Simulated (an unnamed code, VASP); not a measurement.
Two plane-wave programs on H3C2

```
CELL_PARAMETERS angstrom
1.21819 0.70332 6.96041
-1.21819 0.70332 6.96041
0.00000 -1.40664 6.96041
ATOMIC_POSITIONS crystal
H 0.00000 0.00000 0.00000
H 0.25711 0.25711 0.25711
H 0.74289 0.74289 0.74289
C 0.38691 0.38691 0.38691
C 0.61309 0.61309 0.61309
```

Alike in both runs: task relaxation of cell and atoms; functional PBE; k mesh 12 × 12 × 12; occupations gaussian, width 0.1 eV; no spin polarisation.

|  | VASP | unnamed code |
| --- | --- | --- |
| version | VASP 6.6.1 | unnamed code |
| potentials or method | VASP PAW PBE potentials, release 64 (H, C) | scalar-relativistic, plane waves, PAW |
| plane-wave cutoff (eV) | 600 | 420 |
| valence electrons in the cell | 11 | 11 |

The unnamed code gave:

* gap on the k mesh at the Fermi level, each at its own relaxed structure (eV): none
* relaxed volume (Å³/atom): 7.10
* relaxed length of the cell vector where the two differ most in proportion (Å): 7.079

Q: Estimate VASP's values.

A: gap on the k mesh at the Fermi level, each at its own relaxed structure (eV): none; relaxed volume (Å³/atom): 7.05; relaxed length of the cell vector where the two differ most in proportion (Å): 7.067.

A gap of «none» marks a metal or a gap that the smearing closes.

Time and hardware:

|  | VASP | unnamed code |
| --- | --- | --- |
| wall time | not given | 7.1 s |
| run on | 1 core | 1 thread |
| processor | Intel Xeon 6975P-C (Granite Rapids) | Intel Xeon 6975P-C (Granite Rapids) |
| launch command | `mpirun -np 1 vasp_std > vasp.out` | `dft run input.yaml --threads 1 --pin off --max-ram 2560MiB --backend cpu --events-out ev --progress --plain --runs-dir out` |

Each run was timed once on a host shared with other jobs, which can slow it. The unnamed code's time covers its whole relaxation, of 3 steps. The unnamed code was a development build. These times show the scale of the cost.
